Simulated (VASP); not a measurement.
# Cu3HO (Pm-3m) in VASP: a series of runs

The runs below take Cu3HO through single point, with LDA.

All numbers are computed with VASP 6.6.1; they aren't measurements. Logs are shortened: lines on timing, memory, paths and dates and some standing lists are left out, and cuts for length are marked.

### Step 1. The cell of the first run

The structure is cubic, space group Pm-3m (No. 221). Conventional cell: a = 3.936 Å, b = 3.936 Å, c = 3.936 Å, α = 90.00°, β = 90.00°, γ = 90.00°. O (site symmetry m-3m) has 12 Cu at 2.78 Å and 8 H at 3.41 Å within 3.7 Å. Within 2.6 Å of H (site symmetry m-3m) lie 6 Cu at 1.97 Å. Within 2.6 Å of Cu (site symmetry 4/mmm) lie 2 H at 1.97 Å.

### Step 2. Single point, LDA

INCAR reads:

```
ALGO = Normal ; EDIFF = 1E-6
ENCUT = 600 ; GGA = CA
GGA_COMPAT = F ; ISIF = 2
ISMEAR = 0 ; LASPH = T
LCHARG = F ; LREAL = F
LWAVE = F ; NBANDS = 28
NELM = 120 ; PREC = Accurate
SIGMA = 0.05
```

KPOINTS reads:

```
k-points
0
Gamma
  4 4 4
```

POSCAR reads:

```
Cu3HO
1.0
    3.9360673309      0.0000000000      0.0000000000
    0.0000000000      3.9360673309      0.0000000000
    0.0000000000      0.0000000000      3.9360673309
O H Cu
1 1 3
Direct
    0.0000000000      0.0000000000      0.0000000000
    0.5000000000      0.5000000000      0.5000000000
    0.5000000000      0.5000000000      0.0000000000
    0.5000000000      0.0000000000      0.5000000000
    0.0000000000      0.5000000000      0.5000000000
```

Potentials or basis: VASP PAW LDA potentials, release 64 (O, H, Cu).

The run is started by

```
cat potpaw_LDA.64/O/POTCAR potpaw_LDA.64/H/POTCAR potpaw_LDA.64/Cu/POTCAR > POTCAR
mpirun -np 1 vasp_std > vasp.out
```

OUTCAR:

```text
EDIFF = 1E-6
   ENCUT = 600
   GGA = CA
   ISIF = 2
   ISMEAR = 0
   LASPH = T
   LREAL = F
   NELM = 120
   PREC = Accurate

 ion  position               nearest neighbor table
   1  0.000  0.000  0.000-
   2  0.500  0.500  0.500-
   3  0.500  0.500  0.000-   4 2.78   5 2.78   4 2.78   5 2.78   4 2.78   4 2.78   5 2.78   5 2.78

   4  0.500  0.000  0.500-   3 2.78   5 2.78   3 2.78   3 2.78   5 2.78   3 2.78   5 2.78   5 2.78

   5  0.000  0.500  0.500-   3 2.78   4 2.78   3 2.78   4 2.78   3 2.78   4 2.78   3 2.78   4 2.78

  LATTYP: Found a simple cubic cell.
 ALAT       =     3.9360673309

  Lattice vectors:

 A1 = (   3.9360673309,   0.0000000000,   0.0000000000)
 A2 = (   0.0000000000,   3.9360673309,   0.0000000000)
 A3 = (   0.0000000000,   0.0000000000,   3.9360673309)

Analysis of symmetry for initial positions (statically):
=====================================================================
 Subroutine PRICEL returns:
 Original cell was already a primitive cell.

 Routine SETGRP: Setting up the symmetry group for a
 simple cubic supercell.

 Subroutine GETGRP returns: Found 48 space group operations
 (whereof 48 operations were pure point group operations)
 out of a pool of 48 trial point group operations.

The static configuration has the point symmetry O_h .

Analysis of symmetry for dynamics (positions and initial velocities):
=====================================================================
 Subroutine PRICEL returns:
 Original cell was already a primitive cell.

 Routine SETGRP: Setting up the symmetry group for a
 simple cubic supercell.

 Subroutine GETGRP returns: Found 48 space group operations
 (whereof 48 operations were pure point group operations)
 out of a pool of 48 trial point group operations.

The dynamic configuration has the point symmetry O_h .

 Subroutine INISYM returns: Found 48 space group operations
 (whereof 48 operations are pure point group operations),
 and found     1 'primitive' translations

----------------------------------------------------------------------------------------

                                     Primitive cell

  volume of cell :      60.9800

  direct lattice vectors                    reciprocal lattice vectors
     3.936067331  0.000000000  0.000000000     0.254060695  0.000000000  0.000000000
     0.000000000  3.936067331  0.000000000     0.000000000  0.254060695  0.000000000
     0.000000000  0.000000000  3.936067331     0.000000000  0.000000000  0.254060695

  length of vectors
     3.936067331  3.936067331  3.936067331     0.254060695  0.254060695  0.254060695

  position of ions in fractional coordinates (direct lattice)
     0.000000000  0.000000000  0.000000000
     0.500000000  0.500000000  0.500000000
     0.500000000  0.500000000  0.000000000
     0.500000000  0.000000000  0.500000000
     0.000000000  0.500000000  0.500000000

  ion indices of the primitive-cell ions
   primitive index   ion index
                 1           1
                 2           2
                 3           3
                 4           4
                 5           5

----------------------------------------------------------------------------------------

 KPOINTS: k-points

Automatic generation of k-mesh.
 Grid dimensions read from file:
 generate k-points for:    4    4    4

 Generating k-lattice:

  Cartesian coordinates                     Fractional coordinates (reciprocal lattice)
     0.063515174  0.000000000  0.000000000     0.250000000  0.000000000  0.000000000
     0.000000000  0.063515174  0.000000000     0.000000000  0.250000000  0.000000000
     0.000000000  0.000000000  0.063515174     0.000000000  0.000000000  0.250000000

  Length of vectors
     0.063515174  0.063515174  0.063515174

  Shift w.r.t. Gamma in fractional coordinates (k-lattice)
     0.000000000  0.000000000  0.000000000

 Subroutine IBZKPT returns following result:
 ===========================================

 Found     10 irreducible k-points:

 Following reciprocal coordinates:
            Coordinates               Weight
  0.000000  0.000000  0.000000      1.000000
  0.250000  0.000000  0.000000      6.000000
  0.500000  0.000000  0.000000      3.000000
  0.250000  0.250000  0.000000     12.000000
  0.500000  0.250000  0.000000     12.000000
  0.500000  0.500000  0.000000      3.000000
  0.250000  0.250000  0.250000      8.000000
  0.500000  0.250000  0.250000     12.000000
  0.500000  0.500000  0.250000      6.000000
  0.500000  0.500000  0.500000      1.000000
   k-points           NKPTS =     10   k-points in BZ     NKDIM =     10   number of bands    NBANDS=     28
   number of dos      NEDOS =    301   number of ions     NIONS =      5
   total plane-waves  NPLWV =  32768
   dimension x,y,z NGX =    32 NGY =   32 NGZ =   32
   dimension x,y,z NGXF=    64 NGYF=   64 NGZF=   64
   ions per type =               1   1   3
   NGX,Y,Z   is equivalent  to a cutoff of  13.52, 13.52, 13.52 a.u.
   NGXF,Y,Z  is equivalent  to a cutoff of  27.03, 27.03, 27.03 a.u.
 SYSTEM =  unknown system
   PREC   = accura    normal or accurate (medium, high low for compatibility)
   ISTART =      0    job   : 0-new  1-cont  2-samecut
   ICHARG =      2    charge: 1-file 2-atom 10-const
   ISPIN  =      1    spin polarized calculation?
   LNONCOLLINEAR =      F non collinear calculations
   LSORBIT =      F    spin-orbit coupling
   LASPH  =      T    aspherical Exc in radial PAW
   ENCUT  =  600.0 eV  44.10 Ry    6.64 a.u.   7.86  7.86  7.86*2*pi/ulx,y,z
   NELM   =    120;   NELMIN=  2; NELMDL= -5     # of ELM steps
   EDIFF  = 0.1E-05   stopping-criterion for ELM
   LREAL  =      F    real-space projection
   EDIFFG = 0.1E-04   stopping-criterion for IOM
   NSW    =      0    number of steps for IOM
   IBRION =     -1    ionic relax: 0-MD 1-quasi-New 2-CG
   NFREE  =      0    steps in history (QN), initial steepest desc. (CG)
   ISIF   =      2    stress and relaxation
   ISYM   =      2    0-nonsym 1-usesym 2-fastsym
   POTIM  = 0.5000    time-step for ionic-motion
   TEBEG  =    0.0;   TEEND  =   0.0 temperature during run
   PSTRESS=    0.0 pullay stress
   NELECT =      40.0000    total number of electrons
   NUPDOWN=      -1.0000    fix difference up-down
   EMIN   =  10.00;   EMAX   =-10.00  energy-range for DOS
   EFERMI =   0.00;   METHOD = LEGACY
   ISMEAR =     0;   SIGMA  =   0.05  broadening in eV -4-tet -1-fermi 0-gaus
   EFERMI_NEDOS =   21; number of points for ismear=-14 and -15
   IALGO  =     38    algorithm
   IMIX   =      4    mixing-type and parameters
     AMIX     =   0.40;   BMIX     =  1.00
     AMIX_MAG =   1.60;   BMIX_MAG =  1.00
  volume/ion in A,a.u.               =      12.20        82.30
  Fermi-wavevector in a.u.,A,eV,Ry     =   1.422435  2.688012 27.528943  2.023320
  Thomas-Fermi vector in A             =   2.543139
   LORBIT       =      0    0 simple, 1 ext, 2 COOP (PROOUT), +10 PAW based schemes
   GGA     = CA    functional components
   LHFCALC =     F    Hartree Fock is set to
   AEXX    =    0.0000 exact exchange contribution
   IVDW    =     0    specifies the selected vdW correction
   LEPSILON=     F    determine dielectric tensor
   LRPA    =     F    only Hartree local field effects (RPA)
 non-spin polarized calculation
 Gauss-broadening in eV      SIGMA  =   0.05
  energy-cutoff  :      600.00
  volume of cell :       60.98
 maximum number of plane-waves:      2048
 NGX is ok and might be reduce to    32
   NGX = 15   NGY = 15   NGZ = 15

 number of electron      40.0000029 magnetization

 Free energy of the ion-electron system (eV)
  ---------------------------------------------------
  ext. energy  EPLUGINS =         0.00000000
  ---------------------------------------------------
  free energy    TOTEN  =       -20.49880692 eV

  energy without entropy =      -20.49880692  energy(sigma->0) =      -20.49880692

 E-fermi :   3.1833     XC(G=0): -11.3056

 val. band max:        2.9414132039   @ k =   0.2500   0.2500   0.0000
 cond. band min:       3.4208395242   @ k =   0.5000   0.0000   0.0000
 fundamental gap:      0.4794263203
 Fermi energy:         3.1832851671

 k-point     1 :       0.0000    0.0000    0.0000
  band No.  band energies     occupation
      1     -12.6851      2.00000
      2      -5.0758      2.00000
      3       0.3887      2.00000
      4       0.3887      2.00000
      5       0.3887      2.00000
      6       0.4372      2.00000
[... 20 lines left out ...]
     27      15.3104      0.00000
     28      15.3104      0.00000

 k-point     2 :       0.2500    0.0000    0.0000
  band No.  band energies     occupation
      1     -12.6347      2.00000
      2      -4.8409      2.00000
      3      -0.2451      2.00000
      4       0.3955      2.00000
      5       0.3955      2.00000
      6       0.4372      2.00000
[... 20 lines left out ...]
     27      12.9758      0.00000
     28      13.6278      0.00000

 k-point     3 :       0.5000    0.0000    0.0000
  band No.  band energies     occupation
      1     -12.5831      2.00000
      2      -4.5796      2.00000
      3      -0.5924      2.00000
      4       0.3554      2.00000
      5       0.3554      2.00000
      6       0.4903      2.00000
[... 20 lines left out ...]
     27      12.5154      0.00000
     28      12.5154      0.00000

 k-point     4 :       0.2500    0.2500    0.0000
  band No.  band energies     occupation
      1     -12.5934      2.00000
      2      -4.5268      2.00000
      3      -0.2636      2.00000
      4      -0.1472      2.00000
      5       0.3267      2.00000
      6       0.6088      2.00000
[... 144 lines left out ...]
     27      13.6768      0.00000
     28      15.2027      0.00000

 k-point     9 :       0.5000    0.5000    0.2500
  band No.  band energies     occupation
      1     -12.4995      2.00000
      2      -3.0764      2.00000
      3      -0.5771      2.00000
      4      -0.5771      2.00000
      5       0.2825      2.00000
      6       0.3927      2.00000
[... 20 lines left out ...]
     27      13.9311      0.00000
     28      17.4758      0.00000

 k-point    10 :       0.5000    0.5000    0.5000
  band No.  band energies     occupation
      1     -12.4798      2.00000
      2      -2.4219      2.00000
      3      -0.2420      2.00000
      4      -0.2420      2.00000
      5      -0.2420      2.00000
      6       0.5495      2.00000
[... 20 lines left out ...]
     27      15.6204      0.00000
     28      16.3011      0.00000

------------------------ aborting loop because EDIFF is reached ----------------------------------------

  FORCE on cell =-STRESS in cart. coord.  units (eV):
  Direction    XX          YY          ZZ          XY          YZ          ZX
  --------------------------------------------------------------------------------------
  -------------------------------------------------------------------------------------
  Total      -10.0307540    -10.0307540    -10.0307540     -0.0000000      0.0000000      0.0000000
  in kB     -263.5461073   -263.5461073   -263.5461073     -0.0000000      0.0000000      0.0000000
  external PRESSURE =    -263.5461073 kB  Pullay stress =       0.0000000 kB

 VOLUME and BASIS-vectors are now :
 -----------------------------------------------------------------------------
  energy-cutoff  :      600.00
  volume of cell :       60.98
      direct lattice vectors                 reciprocal lattice vectors
     3.936067331  0.000000000  0.000000000     0.254060695  0.000000000  0.000000000
     0.000000000  3.936067331  0.000000000     0.000000000  0.254060695  0.000000000
     0.000000000  0.000000000  3.936067331     0.000000000  0.000000000  0.254060695

 POSITION                                       TOTAL-FORCE (eV/Angst)
 -----------------------------------------------------------------------------------
      0.00000      0.00000      0.00000         0.000000      0.000000      0.000000
      1.96803      1.96803      1.96803         0.000000      0.000000      0.000000
      1.96803      1.96803      0.00000         0.000000      0.000000      0.000000
      1.96803      0.00000      1.96803         0.000000      0.000000      0.000000
      0.00000      1.96803      1.96803         0.000000      0.000000      0.000000
 -----------------------------------------------------------------------------------
    total drift:                                0.000000     -0.000000     -0.000000

  FREE ENERGIE OF THE ION-ELECTRON SYSTEM (eV)
  ---------------------------------------------------
  free  energy   TOTEN  =       -20.4988069219 eV

  energy  without entropy=      -20.4988069219  energy(sigma->0) =      -20.49880692
```

Run time: 20 s. Hardware: 1 thread of Intel Xeon 8481C, shared host; peak memory 0.16 GiB.

Results:

| Property | Result |
| --- | --- |
| Free energy | -20.4988 eV |
| Pressure | -26.4 GPa |
| Band gap on the k mesh | 0.48 eV (least direct gap 0.75 eV) |

Levels at points of the mesh, in eV from the valence-band top:
```csv
k point,band 16,band 17,band 18,band 19,band 20,band 21,band 22,band 23,band 24,band 25
"(0.00, 0.00, 0.00)",-1.28,-0.89,-0.89,-0.89,-0.78,4.24,4.24,4.24,5.20,5.77
"(0.50, 0.00, 0.00)",-1.32,-1.11,-0.88,-0.32,-0.32,0.48,5.00,5.00,6.02,7.20
"(0.50, 0.50, 0.00)",-1.19,-1.08,-0.71,-0.71,-0.01,2.55,2.55,2.98,5.75,7.67
"(0.50, 0.50, 0.50)",-1.10,-1.10,-0.88,-0.88,-0.88,2.50,2.50,2.50,5.28,5.28
```

Caveat: the cell stands under tension; semilocal functionals underestimate gaps, and a narrow one can read as zero.

### Step 3. Single point, LDA

This run uses another cell than the first one, of 9.76 Å³/atom.

INCAR reads:

```
SYSTEM = Cu3HO
PREC = Accurate
ENCUT = 600
EDIFF = 1E-6
ISMEAR = 0
SIGMA = 0.05
LREAL = .FALSE.
LASPH = .TRUE.
NELM = 120
ALGO = Normal
ISIF = 2
LWAVE = .FALSE.
LCHARG = .TRUE.
GGA = CA
LELF = .TRUE.
LVHAR = .TRUE.
NBANDS = 28
GGA_COMPAT = .FALSE.
```

KPOINTS reads:

```
Automatic mesh
0
G
  6 6 6
  0 0 0
```

Edit POSCAR of step 2 so:

```diff
@@ -2,5 +2,5 @@
 1.0
-    3.9360673309      0.0000000000      0.0000000000
-    0.0000000000      3.9360673309      0.0000000000
-    0.0000000000      0.0000000000      3.9360673309
+    3.6539212343      0.0000000000      0.0000000000
+    0.0000000000      3.6539212343      0.0000000000
+    0.0000000000      0.0000000000      3.6539212343
 O H Cu
```

Potentials or basis: VASP PAW LDA potentials, release 64 (O, H, Cu).

The run is started by

```
cat potpaw_LDA.64/O/POTCAR potpaw_LDA.64/H/POTCAR potpaw_LDA.64/Cu/POTCAR > POTCAR
mpirun -np 1 vasp_std > vasp.out
```

Wall time 32 s (1 thread of Intel Xeon 8481C, shared host); peak memory 0.16 GiB.

The run converged. Its results:

```yaml
Free_energy: -22.1909 eV
Pressure: -14.8 GPa
Band_gap_on_the_k_mesh: 0.08 eV (least direct gap 0.16 eV)
```

Levels at points of the mesh, in eV from the valence-band top:
```
           k point  band 18  band 19  band 20  band 21  band 22  band 23
(0.00, 0.00, 0.00)    -1.14    -1.14    -1.03     4.46     4.46     4.46
(0.50, 0.00, 0.00)    -1.14    -0.63    -0.63     0.47     5.30     5.30
(0.50, 0.50, 0.00)    -1.00    -1.00    -0.23     2.89     3.07     3.07
(0.50, 0.50, 0.50)    -1.16    -1.16    -1.16     3.11     3.11     3.11
```

Caveat: the cell stands under tension; semilocal functionals underestimate gaps, and a narrow one can read as zero.
